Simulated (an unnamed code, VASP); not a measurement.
Two plane-wave programs on KTaO3

```xyz
5
Lattice="3.8305 0.0000 0.0000 0.0000 3.8305 0.0000 0.0000 0.0000 4.0536" Properties=species:S:1:pos:R:3 pbc="T T T"
K     0.0000    0.0000    0.0000
Ta    1.9153    1.9153    2.0268
O     1.9153    1.9153    0.0000
O     1.9153    0.0000    2.0268
O     0.0000    1.9153    2.0268
```

Change from the starting cell: epitaxial_xy strain -4.0%.

Alike in both runs: task single point; functional r2SCAN; k mesh 6 × 6 × 6; no spin polarisation.

```csv
,VASP,unnamed code
version,VASP 6.6.1,unnamed code
potentials or method,"VASP PAW PBE potentials, release 64 (K_sv, Ta_pv, O)","plane waves, PAW"
plane-wave cutoff (eV),520,500
occupations,"gaussian, width 0.01 eV",fixed
valence electrons in the cell,38,40
```

|  | VASP | unnamed code | unnamed code less VASP |
| --- | --- | --- | --- |
| gap on the k mesh at the Fermi level (eV) | 2.68 | 2.71 | +0.033 |
| pressure (GPa) | 18.7 | 17.4 | -1.36 |
| traceless stress, the component that is largest in VASP (GPa) | -17.75 | -17.41 | +0.340 |

VASP's potentials were made for PBE, not for r2SCAN. VASP's potentials hold 38 valence electrons a cell and the unnamed code's 40, so a difference there can come from the potentials and not from the codes.

Neither program's run includes spin-orbit coupling.

Cost of the runs:

|  | VASP | unnamed code |
| --- | --- | --- |
| wall time | not given | 3.4 s |
| run on | 1 core | 2 threads |
| processor | Intel Xeon 6975P-C (Granite Rapids) | AMD EPYC 7R13 (Zen 3) |
| launch command | `mpirun -np 1 vasp_std > vasp.out` | `dft run input.yaml --threads 2 --pin off --max-ram 29491MiB --backend cpu --events-out ev --progress --plain --runs-dir out` |

Each time is that of a single run on a shared host, so it is rough. A time includes anything else that the run computed. The unnamed code was a development build.
